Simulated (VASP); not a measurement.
# Cu (Cmcm) in VASP: notebook

Cu is run at these levels: revPBE+D3(BJ), RPBE+D4; tasks: single point, relaxation of cell and atoms.

Program: VASP 6.6.1. These are calculated values, not measurements. Logs are shortened: lines on timing, memory, paths and dates and some standing lists are left out, and cuts for length are marked.

**1. The cell of the first run**

The structure is orthorhombic, space group Cmcm (No. 63). Conventional cell: a = 2.405 Å, b = 7.840 Å, c = 2.454 Å, α = 90.00°, β = 90.00°, γ = 90.00°. Cu (site symmetry m2m) has 10 Cu at 2.40 to 2.51 Å within 3.2 Å.

**2. Single point, revPBE+D3(BJ)**

Input file INCAR:

```
PREC     = Accurate       # precision mode
ENCUT    = 520            # plane-wave cutoff, eV
EDIFF    = 1E-7           # SCF threshold, eV
ISMEAR   = -1             # smearing method
SIGMA    = 0.05           # smearing width, eV
LREAL    = False          # projectors in reciprocal space
LASPH    = True           # aspherical terms in the spheres
NELM     = 100            # most SCF steps
ALGO     = Normal         # electronic algorithm
ISIF     = 2              # what is computed and relaxed
LWAVE    = False          # write WAVECAR
LCHARG   = False          # write CHGCAR
GGA      = RE             # functional
IVDW     = 12             # dispersion correction
NBANDS   = 18             # bands
```

Input file KPOINTS:

```
regular mesh
0
Gamma
  11 11 11
```

Input file POSCAR:

```
Cu
1.0
    1.2023220959     -3.9200936196      0.0000000000
    1.2023220959      3.9200936196      0.0000000000
    0.0000000000      0.0000000000      2.4539207743
Cu
2
Direct
    0.8668792462      0.1331207538      0.7500000000
    0.1331207538      0.8668792462      0.2500000000
```

Potentials or basis: VASP PAW PBE potentials, release 64 (Cu).

On the command line:

```bash
cat potpaw_PBE.64/Cu/POTCAR > POTCAR
mpirun -np 1 vasp_std > vasp.out
```

OUTCAR:

```text
PREC = Accurate
   ENCUT = 520
   EDIFF = 1E-7
   ISMEAR = -1
   LREAL = False
   LASPH = True
   NELM = 100
   ISIF = 2
   GGA = RE
   IVDW = 12
 IVDW          = 12

 ion  position               nearest neighbor table
   1  0.867  0.133  0.750-   2 2.42   2 2.42   2 2.51   2 2.51   2 2.51   2 2.51
   2  0.133  0.867  0.250-   1 2.42   1 2.42   1 2.51   1 2.51   1 2.51   1 2.51

  LATTYP: Found a base centered orthorhombic cell.
 ALAT       =     2.4046441918
 B/A-ratio  =     3.2604354798
 C/A-ratio  =     1.0204922552

  Lattice vectors:

 A1 = (   1.2023220959,  -3.9200936196,   0.0000000000)
 A2 = (   1.2023220959,   3.9200936196,   0.0000000000)
 A3 = (   0.0000000000,   0.0000000000,   2.4539207743)

Analysis of symmetry for initial positions (statically):
=====================================================================
 Subroutine PRICEL returns:
 Original cell was already a primitive cell.

 Routine SETGRP: Setting up the symmetry group for a
 base centered orthorhombic supercell.

 Subroutine GETGRP returns: Found  8 space group operations
 (whereof  4 operations were pure point group operations)
 out of a pool of  8 trial point group operations.

The static configuration has the point symmetry C_2h.
 The point group associated with its full space group is D_2h.

Analysis of symmetry for dynamics (positions and initial velocities):
=====================================================================
 Subroutine PRICEL returns:
 Original cell was already a primitive cell.

 Routine SETGRP: Setting up the symmetry group for a
 base centered orthorhombic supercell.

 Subroutine GETGRP returns: Found  8 space group operations
 (whereof  4 operations were pure point group operations)
 out of a pool of  8 trial point group operations.

The dynamic configuration has the point symmetry C_2h.
 The point group associated with its full space group is D_2h.

 Subroutine INISYM returns: Found  8 space group operations
 (whereof  4 operations are pure point group operations),
 and found     1 'primitive' translations

----------------------------------------------------------------------------------------

                                     Primitive cell

  volume of cell :      23.1317

  direct lattice vectors                    reciprocal lattice vectors
     1.202322096 -3.920093620  0.000000000     0.415861941 -0.127547974  0.000000000
     1.202322096  3.920093620  0.000000000     0.415861941  0.127547974  0.000000000
     0.000000000  0.000000000  2.453920774     0.000000000  0.000000000  0.407511119

  length of vectors
     4.100330768  4.100330768  2.453920774     0.434982344  0.434982344  0.407511119

  position of ions in fractional coordinates (direct lattice)
     0.866879246  0.133120754  0.750000000
     0.133120754  0.866879246  0.250000000

  ion indices of the primitive-cell ions
   primitive index   ion index
                 1           1
                 2           2

----------------------------------------------------------------------------------------

 KPOINTS: regular mesh

Automatic generation of k-mesh.
 Grid dimensions read from file:
 generate k-points for:   11   11   11

 Generating k-lattice:

  Cartesian coordinates                     Fractional coordinates (reciprocal lattice)
     0.037805631 -0.011595270  0.000000000     0.090909091  0.000000000  0.000000000
     0.037805631  0.011595270  0.000000000     0.000000000  0.090909091  0.000000000
     0.000000000  0.000000000  0.037046465     0.000000000  0.000000000  0.090909091

  Length of vectors
     0.039543849  0.039543849  0.037046465

  Shift w.r.t. Gamma in fractional coordinates (k-lattice)
     0.000000000  0.000000000  0.000000000

 Subroutine IBZKPT returns following result:
 ===========================================

 Found    216 irreducible k-points:

 Following reciprocal coordinates:
            Coordinates               Weight
  0.000000  0.000000  0.000000      1.000000
  0.090909 -0.000000  0.000000      4.000000
  0.181818 -0.000000  0.000000      4.000000
  0.272727  0.000000  0.000000      4.000000
  0.363636  0.000000  0.000000      4.000000
  0.454545  0.000000  0.000000      4.000000
[... 16 lines left out ...]
 -0.272727  0.181818  0.000000      4.000000
 -0.181818  0.181818  0.000000      2.000000
 [... further k-points ...]
   k-points           NKPTS =    216   k-points in BZ     NKDIM =    216   number of bands    NBANDS=     18
   number of dos      NEDOS =    301   number of ions     NIONS =      2
   total plane-waves  NPLWV =  16200
   dimension x,y,z NGX =    30 NGY =   30 NGZ =   18
   dimension x,y,z NGXF=    60 NGYF=   60 NGZF=   36
   ions per type =               2
   NGX,Y,Z   is equivalent  to a cutoff of  12.16, 12.16, 12.19 a.u.
   NGXF,Y,Z  is equivalent  to a cutoff of  24.33, 24.33, 24.39 a.u.
 SYSTEM =  unknown system
   PREC   = accura    normal or accurate (medium, high low for compatibility)
   ISTART =      0    job   : 0-new  1-cont  2-samecut
   ICHARG =      2    charge: 1-file 2-atom 10-const
   ISPIN  =      1    spin polarized calculation?
   LNONCOLLINEAR =      F non collinear calculations
   LSORBIT =      F    spin-orbit coupling
   LASPH  =      T    aspherical Exc in radial PAW
   ENCUT  =  520.0 eV  38.22 Ry    6.18 a.u.   7.62  7.62  4.56*2*pi/ulx,y,z
   NELM   =    100;   NELMIN=  2; NELMDL= -5     # of ELM steps
   EDIFF  = 0.1E-06   stopping-criterion for ELM
   LREAL  =      F    real-space projection
   EDIFFG = 0.1E-05   stopping-criterion for IOM
   NSW    =      0    number of steps for IOM
   IBRION =     -1    ionic relax: 0-MD 1-quasi-New 2-CG
   NFREE  =      0    steps in history (QN), initial steepest desc. (CG)
   ISIF   =      2    stress and relaxation
   ISYM   =      2    0-nonsym 1-usesym 2-fastsym
   POTIM  = 0.5000    time-step for ionic-motion
   TEBEG  =    0.0;   TEEND  =   0.0 temperature during run
   PSTRESS=    0.0 pullay stress
   NELECT =      22.0000    total number of electrons
   NUPDOWN=      -1.0000    fix difference up-down
   EMIN   =  10.00;   EMAX   =-10.00  energy-range for DOS
   EFERMI =   0.00;   METHOD = LEGACY
   ISMEAR =    -1;   SIGMA  =   0.05  broadening in eV -4-tet -1-fermi 0-gaus
   EFERMI_NEDOS =   21; number of points for ismear=-14 and -15
   IALGO  =     38    algorithm
   IMIX   =      4    mixing-type and parameters
     AMIX     =   0.40;   BMIX     =  1.00
     AMIX_MAG =   1.60;   BMIX_MAG =  1.00
  volume/ion in A,a.u.               =      11.57        78.05
  Fermi-wavevector in a.u.,A,eV,Ry     =   1.609953  3.042370 35.265591  2.591948
  Thomas-Fermi vector in A             =   2.705580
   LORBIT       =      0    0 simple, 1 ext, 2 COOP (PROOUT), +10 PAW based schemes
   GGA     = RE    functional components
   LHFCALC =     F    Hartree Fock is set to
   AEXX    =    0.0000 exact exchange contribution
   IVDW    =    12    specifies the selected vdW correction
   LEPSILON=     F    determine dielectric tensor
   LRPA    =     F    only Hartree local field effects (RPA)
 non-spin polarized calculation
  energy-cutoff  :      520.00
  volume of cell :       23.13
 maximum number of plane-waves:       646
   NGX = 15   NGY = 15   NGZ =  9

 number of electron      21.9999990 magnetization

 Free energy of the ion-electron system (eV)
  ---------------------------------------------------
  ext. energy  EPLUGINS =         0.00000000
  ---------------------------------------------------
  free energy    TOTEN  =        -6.30604869 eV

  energy without entropy =       -6.30220756  energy(sigma->0) =       -6.30412813

 E-fermi :   7.9855     XC(G=0): -12.7139

 val. band max:        7.9633037610   @ k =   0.4545   0.1818   0.0000
 cond. band min:       8.0261668860   @ k =  -0.4545   0.3636   0.4545
 fundamental gap:      0.0628631250
 Fermi energy:         7.9854819940

 k-point     1 :       0.0000    0.0000    0.0000
  band No.  band energies     occupation
      1      -1.5437      2.00000
      2       2.8028      2.00000
      3       3.6061      2.00000
      4       4.0858      2.00000
      5       4.8086      2.00000
      6       5.1337      2.00000
[... 10 lines left out ...]
     17      27.8713      0.00000
     18      30.0193      0.00000

 k-point     2 :       0.0909   -0.0000    0.0000
  band No.  band energies     occupation
      1      -1.2984      2.00000
      2       2.8946      2.00000
      3       3.7001      2.00000
      4       4.1734      2.00000
      5       4.8374      2.00000
      6       5.1218      2.00000
[... 10 lines left out ...]
     17      28.5165      0.00000
     18      31.6168      0.00000

 k-point     3 :       0.1818   -0.0000    0.0000
  band No.  band energies     occupation
      1      -0.5838      2.00000
      2       3.1181      2.00000
      3       3.9412      2.00000
      4       4.3774      2.00000
      5       4.7865      2.00000
      6       4.9129      2.00000
[... 10 lines left out ...]
     17      28.8276      0.00000
     18      32.0689      0.00000

 k-point     4 :       0.2727    0.0000    0.0000
  band No.  band energies     occupation
      1       0.5171      2.00000
      2       3.3386      2.00000
      3       4.0898      2.00000
      4       4.2106      2.00000
      5       4.8680      2.00000
      6       5.0007      2.00000
[... 375 lines left out ...]
      4       4.4215      2.00000
      5       4.5370      2.00000
      6       5.0861      2.00000
[... 10 lines left out ...]
     17      29.1110      0.00000
     18      29.7254      0.00000

 k-point    23 :      -0.2727    0.1818    0.0000
  band No.  band energies     occupation
      1      -0.7998      2.00000
      2       2.7314      2.00000
      3       3.5764      2.00000
      4       4.2530      2.00000
      5       4.8512      2.00000
      6       5.0030      2.00000
[... 10 lines left out ...]
     17      28.7754      0.00000
     18      30.1354      0.00000

 k-point    24 :      -0.1818    0.1818    0.0000
  band No.  band energies     occupation
      1      -1.2058      2.00000
      2       2.7031      2.00000
      3       3.5243      2.00000
      4       4.1440      2.00000
      5       4.9242      2.00000
      6       5.0051      2.00000
[... 10 lines left out ...]
     17      29.7501      0.00000
     18      29.9308      0.00000

 [... further k-points ...]

------------------------ aborting loop because EDIFF is reached ----------------------------------------

 Edisp (eV)   -2.30208

 E8    (eV) :    -1.6017

  FORCE on cell =-STRESS in cart. coord.  units (eV):
  Direction    XX          YY          ZZ          XY          YZ          ZX
  --------------------------------------------------------------------------------------
  -------------------------------------------------------------------------------------
  Total       0.06216     0.08634     0.08027     0.00000     0.00000     0.00000
  in kB       4.30546     5.97991     5.55966     0.00000     0.00000     0.00000
  external pressure =        5.28 kB  Pullay stress =        0.00 kB

 VOLUME and BASIS-vectors are now :
 -----------------------------------------------------------------------------
  energy-cutoff  :      520.00
  volume of cell :       23.13
      direct lattice vectors                 reciprocal lattice vectors
     1.202322096 -3.920093620  0.000000000     0.415861941 -0.127547974  0.000000000
     1.202322096  3.920093620  0.000000000     0.415861941  0.127547974  0.000000000
     0.000000000  0.000000000  2.453920774     0.000000000  0.000000000  0.407511119

 POSITION                                       TOTAL-FORCE (eV/Angst)
 -----------------------------------------------------------------------------------
      1.20232     -2.87640      1.84044         0.000000     -0.002864      0.000000
      1.20232      2.87640      0.61348         0.000000      0.002864      0.000000
 -----------------------------------------------------------------------------------
    total drift:                               -0.000000     -0.000000      0.000000

  FREE ENERGIE OF THE ION-ELECTRON SYSTEM (eV)
  ---------------------------------------------------
  free  energy   TOTEN  =        -8.6081253085 eV

  energy  without entropy=       -8.6042841789  energy(sigma->0) =       -8.60620474
```

Wall time 71 s (1 thread of AMD EPYC 9R45 (Zen 5), shared host); peak memory 0.17 GiB.

What came out:

```yaml
Free_energy: -8.6081 eV
Pressure: 0.5 GPa
Band_gap_on_the_k_mesh: zero (bands 11 and 12 overlap by 5.58 eV)
Dispersion_energy_per_atom: -1.151 eV
```

Forces on the atoms (eV/Å):
```
Cu   0.000 -0.003  0.000
Cu   0.000  0.003  0.000
```

Levels at points of the mesh, in eV from the Fermi level:
| k point | band 8 | band 9 | band 10 | band 11 | band 12 | band 13 | band 14 | band 15 |
| --- | --- | --- | --- | --- | --- | --- | --- | --- |
| (0.00, 0.00, 0.00) | -2.12 | -1.90 | -1.76 | -1.48 | -0.13 | 5.07 | 14.92 | 18.97 |

Caveat: the dispersion term is far too large for a dense solid, which distorts pressure and volume; the PAW data sets were made with another functional, which shifts forces and pressure a little.

[end of part 1 of 2]

The gap in the log of VASP goes by the Fermi energy; the results here count the filled bands.